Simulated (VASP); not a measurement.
Write the native input for VASP 6.6.1 that does the following.

```
Task                   : single point
Functional             : PBEsol
Potentials or basis    : VASP PAW PBE potentials, release 64 (Tl_d)
Cutoff                 : 520 eV
k mesh                 : 10 × 10 × 10
Occupations            : fermi-dirac, width 0.05 eV
Spin                   : no spin polarisation
Dipole correction      : no
Further INCAR settings : ALGO = Normal; EDIFF = 1e-07; NBANDS = 20
```

The structure of Tl lies in POSCAR:

```
Tl
1.0
    3.9119903500      0.0000000000      0.0000000000
    0.0000000000      3.9119903500      0.0000000000
    0.0000000000      0.0000000000      3.9119903500
Tl
2
Direct
    0.0000000000      0.0000000000      0.0000000000
    0.5000000000      0.5000000000      0.5000000000
```

This isn't the form of Tl at room conditions, which is hcp.

One way to write it, as run:

INCAR

```
SYSTEM = Tl
ALGO = Normal
EDIFF = 1E-7
ENCUT = 520
GGA = PS
ISIF = 2
ISMEAR = -1
LASPH = .TRUE.
LCHARG = .TRUE.
LELF = .TRUE.
LREAL = .FALSE.
LVHAR = .TRUE.
LWAVE = .FALSE.
NBANDS = 20
NELM = 80
PREC = Accurate
SIGMA = 0.05
```

KPOINTS

```
k-points
0
G
  10 10 10
  0 0 0
```

Potentials or basis: VASP PAW PBE potentials, release 64 (Tl_d).

Run with:

```bash
$ cat potpaw_PBE.64/Tl_d/POTCAR > POTCAR
$ mpirun -np 1 vasp_std > vasp.out
```

It gave:

```json
{
 "Pressure": "-1.7 GPa",
 "Band gap on the k mesh": "zero (bands 13 and 14 overlap by 6.13 eV)"
}
```

Caveat: the PAW data sets were made with another functional, which shifts forces and pressure a little; spin-orbit coupling is left out, which moves the levels of the heavy elements.

Wall time 49 s on 1 thread of Intel(R) Xeon(R) Platinum 8488C (Sapphire Rapids), on a shared host, peak memory 0.2 GiB.
